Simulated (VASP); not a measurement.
**ZrO2: single point with PBE**

ZrO2:

```
Zr O
1.0
     0.00000    2.59548    2.72344
     2.59548    0.00000    2.72344
     2.59548    2.59548    0.00000
Zr O
1 2
Direct
  0.00000 0.00000 0.00000
  0.25000 0.25000 0.25000
  0.75000 0.75000 0.75000
```

This cell differs from its parent crystal: volume 12.231 Å^3 an atom, c/a of the conventional cell 1.0493.

```yaml
Program: VASP 6.6.1
Task: single point
Functional: PBE
Potentials_or_basis: VASP PAW PBE potentials, release 64 (Zr_sv, O)
Cutoff: 600 eV
k_mesh: 8 × 8 × 8
Occupations: gaussian, width 0.05 eV
Spin: no spin polarisation
Dipole_correction: no
Further_INCAR_settings: ALGO = Normal; EDIFF = 1e-06; NBANDS = 19
```

* Pressure: -17.8 GPa
* Band gap on the k mesh: 2.64 eV, indirect (least direct gap 3.11 eV)

Stress tensor (GPa, compression positive):
```
-11.62   0.00   0.00
  0.00 -11.62   0.00
  0.00   0.00 -30.03
```

Levels at points of the mesh, in eV from the valence-band top:
| k point | band 8 | band 9 | band 10 | band 11 | band 12 | band 13 | band 14 | band 15 | band 16 | band 17 |
| --- | --- | --- | --- | --- | --- | --- | --- | --- | --- | --- |
| (0.00, 0.00, 0.00) | -4.81 | -4.79 | -1.02 | -0.47 | -0.47 | 2.64 | 3.04 | 5.66 | 7.90 | 7.94 |
| (0.50, 0.00, 0.00) | -3.78 | -2.53 | -2.50 | -1.73 | -1.68 | 3.31 | 3.48 | 4.94 | 7.20 | 7.20 |
| (0.50, 0.50, 0.00) | -3.09 | -3.09 | -1.39 | -1.39 | -0.46 | 3.18 | 3.99 | 4.37 | 6.06 | 6.06 |
| (0.50, 0.00, 0.50) | -3.25 | -3.01 | -1.95 | -1.22 | 0.00 | 3.14 | 4.11 | 4.91 | 6.11 | 6.43 |

Run time: 71 s on 1 thread of Intel(R) Xeon(R) Platinum 8488C (Sapphire Rapids) (shared host), peak memory 0.2 GiB.

 A k mesh can miss the band edges.
